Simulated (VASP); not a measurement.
# PC5 (F-43m) in VASP: notebook, part 3 of 3

VASP 6.6.1. The steps go on from the part before.

## 5. Single point, PBE

This run uses another cell than the first one, of 9.35 Å³/atom.

Input file INCAR:

```
SYSTEM = PC5
PREC = Accurate
ENCUT = 600
EDIFF = 1E-6
ISMEAR = 0
SIGMA = 0.1
LREAL = .False.
LASPH = .True.
NELM = 120
ALGO = Normal
ISIF = 2
LWAVE = .False.
LCHARG = .False.
GGA = PE
NBANDS = 22
GGA_COMPAT = .False.
```

Input file KPOINTS:

```
regular mesh
0
Gamma
  4 4 4
  0 0 0
```

Input file POSCAR:

```
PC5
1.0
    0.0000000000      3.0388705610      3.0388705610
    3.0388705610      0.0000000000      3.0388705610
    3.0388705610      3.0388705610      0.0000000000
P C
1 5
Direct
    0.0000000000      0.0000000000      0.0000000000
    0.2500000000      0.2500000000      0.2500000000
    0.5912481594      0.2262555219      0.5912481594
    0.5912481594      0.5912481594      0.2262555219
    0.5912481594      0.5912481594      0.5912481594
    0.2262555219      0.5912481594      0.5912481594
```

Potentials or basis: VASP PAW PBE potentials, release 64 (P, C).

Run with:

```sh
$ cat potpaw_PBE.64/P/POTCAR potpaw_PBE.64/C/POTCAR > POTCAR
$ mpirun -np 1 vasp_std > vasp.out
```

OUTCAR:

```text
SYSTEM = PC5
   PREC = Accurate
   ENCUT = 600
   EDIFF = 1E-6
   ISMEAR = 0
   LREAL = .False.
   LASPH = .True.
   NELM = 120
   ISIF = 2
   GGA = PE

 ion  position               nearest neighbor table
   1  0.000  0.000  0.000-
   2  0.250  0.250  0.250-
   3  0.591  0.226  0.591-   4 1.57   5 1.57   6 1.57
   4  0.591  0.591  0.226-   3 1.57   5 1.57   6 1.57
   5  0.591  0.591  0.591-   3 1.57   4 1.57   6 1.57
   6  0.226  0.591  0.591-   3 1.57   4 1.57   5 1.57

  LATTYP: Found a face centered cubic cell.
 ALAT       =     6.0777411220

  Lattice vectors:

 A1 = (   0.0000000000,   3.0388705610,   3.0388705610)
 A2 = (   3.0388705610,   0.0000000000,   3.0388705610)
 A3 = (   3.0388705610,   3.0388705610,   0.0000000000)

Analysis of symmetry for initial positions (statically):
=====================================================================
 Subroutine PRICEL returns:
 Original cell was already a primitive cell.

 Routine SETGRP: Setting up the symmetry group for a
 face centered cubic supercell.

 Subroutine GETGRP returns: Found 24 space group operations
 (whereof 24 operations were pure point group operations)
 out of a pool of 48 trial point group operations.

The static configuration has the point symmetry T_d .

Analysis of symmetry for dynamics (positions and initial velocities):
=====================================================================
 Subroutine PRICEL returns:
 Original cell was already a primitive cell.

 Routine SETGRP: Setting up the symmetry group for a
 face centered cubic supercell.

 Subroutine GETGRP returns: Found 24 space group operations
 (whereof 24 operations were pure point group operations)
 out of a pool of 48 trial point group operations.

The dynamic configuration has the point symmetry T_d .
[... 107 lines left out ...]
   IALGO  =     38    algorithm
   IMIX   =      4    mixing-type and parameters
     AMIX     =   0.40;   BMIX     =  1.00
     AMIX_MAG =   1.60;   BMIX_MAG =  1.00
  volume/ion in A,a.u.               =       9.35        63.13
  Fermi-wavevector in a.u.,A,eV,Ry     =   1.250257  2.362643 21.267846  1.563143
  Thomas-Fermi vector in A             =   2.384260
   LORBIT       =      0    0 simple, 1 ext, 2 COOP (PROOUT), +10 PAW based schemes
   GGA     = PE    functional components
   LHFCALC =     F    Hartree Fock is set to
   AEXX    =    0.0000 exact exchange contribution
   IVDW    =     0    specifies the selected vdW correction
   LEPSILON=     F    determine dielectric tensor
   LRPA    =     F    only Hartree local field effects (RPA)
 non-spin polarized calculation
 Gauss-broadening in eV      SIGMA  =   0.10
  energy-cutoff  :      600.00
  volume of cell :       56.13
 maximum number of plane-waves:      1893
 NGX is ok and might be reduce to    36

 number of electron      25.0000000 magnetization

 Free energy of the ion-electron system (eV)
  ---------------------------------------------------
  ext. energy  EPLUGINS =         0.00000000
  ---------------------------------------------------
  free energy    TOTEN  =       -31.02240487 eV

  energy without entropy =      -31.00813127  energy(sigma->0) =      -31.01526807

 E-fermi :   6.1200     XC(G=0): -11.6111

 val. band max:        6.0372233504   @ k =  -0.2500   0.5000   0.2500
 cond. band min:       6.1211272015   @ k =   0.2500   0.2500   0.0000
 fundamental gap:      0.0839038510
 Fermi energy:         6.1200152437

 k-point     1 :       0.0000    0.0000    0.0000
  band No.  band energies     occupation
      1     -14.2867      2.00000
      2      -6.1916      2.00000
      3      -2.6590      2.00000
      4      -2.6590      2.00000
      5      -2.6590      2.00000
      6      -0.6978      2.00000
[... 189 lines left out ...]
     21      13.2981      0.00000
     22      16.5004      0.00000

------------------------ aborting loop because EDIFF is reached ----------------------------------------

  FORCE on cell =-STRESS in cart. coord.  units (eV):
  Direction    XX          YY          ZZ          XY          YZ          ZX
  --------------------------------------------------------------------------------------
  -------------------------------------------------------------------------------------
  Total        0.0886950      0.0886950      0.0886950     -0.0000000     -0.0000000     -0.0000000
  in kB        2.5318804      2.5318804      2.5318804     -0.0000000     -0.0000000     -0.0000000
  external PRESSURE =       2.5318804 kB  Pullay stress =       0.0000000 kB

 VOLUME and BASIS-vectors are now :
 -----------------------------------------------------------------------------
  energy-cutoff  :      600.00
  volume of cell :       56.13
      direct lattice vectors                 reciprocal lattice vectors
     0.000000000  3.038870561  3.038870561    -0.164534813  0.164534813  0.164534813
     3.038870561  0.000000000  3.038870561     0.164534813 -0.164534813  0.164534813
     3.038870561  3.038870561  0.000000000     0.164534813  0.164534813 -0.164534813

 POSITION                                       TOTAL-FORCE (eV/Angst)
 -----------------------------------------------------------------------------------
      0.00000      0.00000      0.00000         0.000000      0.000000     -0.000000
      1.51944      1.51944      1.51944         0.000000      0.000000     -0.000000
      2.48429      3.59345      2.48429        -0.062596      0.062596     -0.062596
      2.48429      2.48429      3.59345        -0.062596     -0.062596      0.062596
      3.59345      3.59345      3.59345         0.062596      0.062596      0.062596
      3.59345      2.48429      2.48429         0.062596     -0.062596     -0.062596
 -----------------------------------------------------------------------------------
    total drift:                               -0.000000     -0.000000     -0.000000

  FREE ENERGIE OF THE ION-ELECTRON SYSTEM (eV)
  ---------------------------------------------------
  free  energy   TOTEN  =       -31.0224048668 eV

  energy  without entropy=      -31.0081312662  energy(sigma->0) =      -31.01526807
```

OSZICAR:

```text
N       E                     dE             d eps       ncg     rms          rms(c)
DAV:   1     0.631492813696E+02    0.63149E+02   -0.13204E+04   352   0.113E+03
DAV:   2    -0.294554333761E+02   -0.92605E+02   -0.87686E+02   454   0.196E+02
DAV:   3    -0.341686147254E+02   -0.47132E+01   -0.46385E+01   442   0.391E+01
DAV:   4    -0.342352640431E+02   -0.66649E-01   -0.66509E-01   422   0.506E+00
DAV:   5    -0.342365107885E+02   -0.12467E-02   -0.12465E-02   472   0.608E-01    0.973E+00
DAV:   6    -0.318442472171E+02    0.23923E+01   -0.26841E+01   436   0.184E+01    0.771E+00
DAV:   7    -0.311948012989E+02    0.64945E+00   -0.14817E+01   440   0.110E+01    0.386E+00
DAV:   8    -0.310374308455E+02    0.15737E+00   -0.63150E-01   406   0.331E+00    0.227E+00
DAV:   9    -0.310373596528E+02    0.71193E-04   -0.38944E-01   410   0.202E+00    0.931E-01
DAV:  10    -0.310225340489E+02    0.14826E-01   -0.90091E-02   418   0.982E-01    0.173E-01
DAV:  11    -0.310224392666E+02    0.94782E-04   -0.24377E-03   430   0.252E-01    0.715E-02
DAV:  12    -0.310224036183E+02    0.35648E-04   -0.36509E-04   438   0.695E-02    0.162E-02
DAV:  13    -0.310224048634E+02   -0.12451E-05   -0.20789E-05   430   0.270E-02    0.845E-03
DAV:  14    -0.310224048668E+02   -0.34472E-08   -0.77278E-07   280   0.512E-03
   1 F= -.31022405E+02 E0= -.31015268E+02  d E =-.142736E-01
```

Wall time 20 s (1 thread of Intel Xeon 8481C, shared host); peak memory 0.19 GiB.

Results:

- Free energy: -31.0224 eV
- Pressure: 0.3 GPa
- Largest force: 0.108 eV/Å
- Band gap on the k mesh: zero (an odd number of electrons rules out a gap without spin polarisation)

Forces in eV/Å, atoms in the order of the input:
```
P    0.000  0.000  0.000
C    0.000  0.000  0.000
C   -0.063  0.063 -0.063
C   -0.063 -0.063  0.063
C    0.063  0.063  0.063
C    0.063 -0.063 -0.063
```

Caveat: the k points lie up to 0.45 Å⁻¹ apart, too coarse for converged energies and pressures of a metal; an odd number of electrons without spin polarisation forces a metal; a magnetic or distorted state may lie lower.

## 6. Overview

| task | cell | k mesh | cutoff (eV) | gap on the mesh (eV) | pressure (GPa) | relaxed volume (Å³/atom) | largest force (eV/Å) |
| --- | --- | --- | --- | --- | --- | --- | --- |
| single point | a = 4.287 Å, angles 60.0°, 6 atoms, atomic positions A | 10 × 10 × 10 | 520 | none | 0.4 | - | 0.13 |
| relaxation of cell and atoms | relaxed from a = 4.285 Å, angles 60.0°, 6 atoms, atomic positions A | 10 × 10 × 10 | 600 | none | -0.1 | 9.28 | 0.01 |
| relaxation of cell and atoms | relaxed from a = 4.298 Å, angles 60.0°, 6 atoms, atomic positions B | 6 × 6 × 6 | 600 | none | -0.1 | 9.28 | - |
| single point | a = 4.298 Å, angles 60.0°, 6 atoms, atomic positions B | 4 × 4 × 4 | 600 | none | 0.3 | - | 0.11 |

Alike in all rows: level PBE; potentials or basis VASP PAW PBE potentials, release 64 (P, C); no spin polarisation; smearing gaussian 0.1 eV.

Caveats: some runs use coarse meshes; an odd number of electrons without spin polarisation forces a metal; a magnetic or distorted state may lie lower.

Absolute energies hang on the potentials; compare differences alone.

The gap in the log of VASP goes by the Fermi energy; the results here count the filled bands.